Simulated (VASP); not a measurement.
# TiO2: single point with LDA

TiO2:

```
Ti O
1.0
     4.70543    0.00000    0.00000
     0.00000    4.70543    0.00000
     0.00000    0.00000    3.01773
Ti O
2 4
Cartesian
  0.0000 0.0000 0.0000
  2.3527 2.3527 1.5089
  1.4302 1.4302 0.0000
  0.9225 3.7829 1.5089
  3.2752 3.2752 0.0000
  3.7829 0.9225 1.5089
```

```json
{
 "Program": "VASP 6.6.1",
 "Task": "single point",
 "Functional": "LDA",
 "Potentials or basis": "VASP PAW LDA potentials, release 64 (Ti_sv, O)",
 "Cutoff": "520 eV",
 "k mesh": "8 × 8 × 10",
 "Occupations": "gaussian, width 0.05 eV",
 "Spin": "no spin polarisation",
 "Dipole correction": "no",
 "Further INCAR settings": "ALGO = Normal; EDIFF = 1e-07; NBANDS = 33"
}
```

```
Pressure               : -20.6 GPa
Largest force          : 0.419 eV/Å
Band gap on the k mesh : 1.59 eV
```

Forces in eV/Å, atoms in the order of the input:
```
Ti   0.000  0.000  0.000
Ti   0.000  0.000  0.000
O    0.296  0.296  0.000
O   -0.296  0.296  0.000
O   -0.296 -0.296  0.000
O    0.296 -0.296  0.000
```

Stress tensor (GPa, compression positive):
```
-18.94   0.00   0.00
  0.00 -18.94   0.00
  0.00   0.00 -24.04
```

Levels at points of the mesh, in eV from the valence-band top:
| k point | band 20 | band 21 | band 22 | band 23 | band 24 | band 25 | band 26 | band 27 | band 28 | band 29 |
| --- | --- | --- | --- | --- | --- | --- | --- | --- | --- | --- |
| (0.00, 0.00, 0.00) | -1.93 | -0.71 | -0.46 | -0.46 | 0.00 | 1.59 | 1.81 | 2.11 | 2.19 | 2.19 |
| (0.50, 0.00, 0.00) | -2.99 | -1.60 | -1.60 | -0.70 | -0.70 | 2.18 | 2.18 | 2.67 | 2.67 | 3.19 |
| (0.50, 0.50, 0.00) | -2.07 | -1.29 | -1.29 | -1.10 | -1.10 | 1.61 | 1.61 | 2.21 | 2.21 | 3.44 |
| (0.00, 0.00, 0.50) | -2.72 | -2.21 | -2.21 | -1.40 | -1.40 | 2.65 | 2.65 | 2.81 | 2.81 | 3.27 |
| (0.50, 0.00, 0.50) | -2.34 | -1.95 | -1.95 | -0.97 | -0.97 | 1.65 | 1.65 | 2.83 | 2.83 | 3.50 |
| (0.50, 0.50, 0.50) | -2.69 | -1.21 | -1.21 | -0.68 | -0.68 | 2.31 | 2.31 | 2.85 | 2.85 | 2.85 |

Run time: 87 s on 1 thread of Intel(R) Xeon(R) 6975P-C (Granite Rapids) (shared host), peak memory 0.26 GiB.

Caveat: the stress differs along the axes, from -24 to -19 GPa. A k mesh can miss the band edges.
